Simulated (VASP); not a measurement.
WSe2, 3 atoms in the cell. The cell holds a slab with vacuum, 3 atoms: a = 3.318 Å, b = 3.244 Å, c = 16.658 Å, α = 90.00°, β = 90.00°, γ = 120.76°.  This cell differs from its parent crystal: strain -0.0300 x Voigt [0, 1, 0, 0, 0, 0].

| Property | Result |
| --- | --- |
| Program | VASP 6.6.1 |
| Task | single point |
| Functional | PBEsol |
| Potentials or basis | VASP PAW PBE potentials, release 64 (W_sv, Se) |
| Cutoff | 520 eV |
| k mesh | 12 × 12 × 2 |
| Occupations | gaussian, width 0.05 eV |
| Spin | no spin polarisation |
| Dipole correction | no |
| Further INCAR settings | ALGO = Normal; EDIFF = 1e-06; NBANDS = 20 |

Potentials or basis: VASP PAW PBE potentials, release 64 (W_sv, Se).

The run is started by

```console
$ cat potpaw_PBE.64/W_sv/POTCAR potpaw_PBE.64/Se/POTCAR > POTCAR
$ mpirun -np 1 vasp_std > vasp.out
```

Hardware: 1 thread of AMD EPYC 9R45 96-Core Processor (Zen 5), with other jobs on the host.

Question: How long does it take, and how much memory?

Answer: Run time: 2.7 min on 1 thread of AMD EPYC 9R45 96-Core Processor (Zen 5) (shared host), peak memory 0.41 GiB. Counts: scf iterations 20, k points 86.
